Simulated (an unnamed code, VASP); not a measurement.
## Two plane-wave programs on MgSe

```
Mg Se
1.0
     4.19978    0.00000    0.00000
    -2.09989    3.63712    0.00000
     0.00000    0.00000    6.77191
Mg Se
2 2
Direct
  0.66667 0.33333 0.49807
  0.33333 0.66667 0.99807
  0.66667 0.33333 0.87693
  0.33333 0.66667 0.37693
```

Alike in both runs: functional PBE; dispersion D3(BJ); k mesh 6 × 6 × 4; occupations gaussian, width 0.02 eV; no spin polarisation.

The unnamed code relaxed the structure, and its values are those at the end. VASP's run is a single point on that final structure, the one shown.

```csv
,VASP,unnamed code
version,VASP 6.6.1,unnamed code
potentials or method,"VASP PAW PBE potentials, release 64 (Mg, Se), cutoff 600 eV","scalar-relativistic, plane waves, PAW"
valence electrons in the cell,16,52
```

```tsv
	VASP	unnamed code	unnamed code less VASP
gap on the k mesh at the Fermi level (eV)	2.73	2.73	+0.007
least direct gap on the mesh (eV)	2.73	2.73	+0.007
pressure (GPa)	0.0	0.0	+0.03
```

VASP's potentials hold 16 valence electrons a cell and the unnamed code's 52, so a difference there can come from the potentials and not from the codes. The unnamed code's warnings: structure snapped to symmetry.

How long it took:

- unnamed code: 16 s of wall time on 1 thread of an Arm Neoverse V2, started by `dft run input.yaml --threads 1 --pin off --max-ram 2560MiB --backend cpu --events-out ev --progress --plain --runs-dir out`.

Each time is that of a single run on a host shared with other jobs, which can slow it. The unnamed code's time covers its whole relaxation, of 3 steps. The unnamed code was a development build.
